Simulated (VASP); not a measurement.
Crystal: Li4ScIn2.

```
CELL_PARAMETERS angstrom
4.84930 0.00000 0.00000
-2.42465 4.19962 0.00000
-2.42465 1.39987 6.63915
ATOMIC_POSITIONS crystal
In 0.40695 0.59305 0.22085
In 0.26645 0.73355 0.79935
Sc 0.12440 0.87560 0.37320
Li 0.83600 0.16400 0.50800
Li 0.70060 0.29940 0.10180
Li 0.99670 0.00330 0.99010
Li 0.54100 0.45900 0.62300
```

- Program: VASP 6.6.1
- Task: relaxation of cell and atoms
- Functional: PBEsol
- Potentials or basis: VASP PAW PBE potentials, release 64 (In_d, Sc_sv, Li_sv)
- Cutoff: 600 eV
- k mesh: 5 × 5 × 5
- Occupations: fermi-dirac, width 0.0657 eV
- Spin: no spin polarisation

At the start: pressure 0.7 GPa; volume 19.32 Å³/atom.

**Question.** Where does the relaxation end?

**Answer.** Over 21 steps the energy falls by 57.6 meV/atom and the volume is 19.11 Å³/atom (-1.0 %); space group R3m (No. 160, to 0.1 Å) before and after.

Step by step:
```csv
step,energy change (eV),largest force (eV/Å),pressure (GPa),volume (Å³)
1,0.0000,1.2892,0.69,135.21
2,-0.1760,0.8682,-0.21,136.78
3,-0.2260,0.5859,-0.80,138.07
4,-0.2785,0.5093,-0.34,136.10
5,-0.3437,0.5062,1.29,130.29
6,-0.3745,0.3658,0.94,130.99
7,-0.3913,0.2684,0.52,132.02
8,-0.3990,0.1399,0.14,133.19
9,-0.4006,0.0792,-0.08,133.96
10,-0.4007,0.0763,-0.09,134.03
11,-0.4020,0.0487,-0.06,133.94
12,-0.4025,0.0272,-0.01,133.82
13,-0.4025,0.0273,-0.01,133.83
14,-0.4028,0.0241,0.00,133.79
15,-0.4029,0.0334,0.01,133.73
16,-0.4031,0.0286,0.01,133.73
17,-0.4034,0.0147,0.02,133.70
18,-0.4031,0.0402,0.02,133.65
19,-0.4035,0.0117,0.01,133.69
20,-0.4035,0.0105,0.00,133.77
21,-0.4035,0.0099,-0.01,133.79
```

Final structure:
```cif
data_structure
_symmetry_space_group_name_H-M 'P 1'
_symmetry_Int_Tables_number 1
_cell_length_a 4.7822
_cell_length_b 4.7822
_cell_length_c 7.2977
_cell_angle_alpha 70.874
_cell_angle_beta 109.126
_cell_angle_gamma 120.000
_cell_volume 133.79
loop_
_atom_site_label
_atom_site_type_symbol
_atom_site_fract_x
_atom_site_fract_y
_atom_site_fract_z
_atom_site_occupancy
In1 In 0.40995 0.59005 0.22986 1
In2 In 0.26776 0.73224 0.80327 1
Sc1 Sc 0.12659 0.87341 0.37976 1
Li1 Li 0.84435 0.15565 0.53304 1
Li2 Li 0.69633 0.30367 0.08898 1
Li3 Li 0.97628 0.02372 0.92885 1
Li4 Li 0.55085 0.44915 0.65254 1
```

Caveat: the cutoff is under 1.25 times the usual one of these potentials, so pressure, stress and relaxed cells hold a basis-set (Pulay) error; the PAW data sets were made with another functional, which shifts forces and pressure a little.

The PBEsol cell relaxation behind this (7 atoms in its input) took 28 min of wall time on one MPI rank of Intel Xeon 8259CL. The command was `mpirun -np 1 vasp_std > vasp.out`. The host was shared with other jobs.
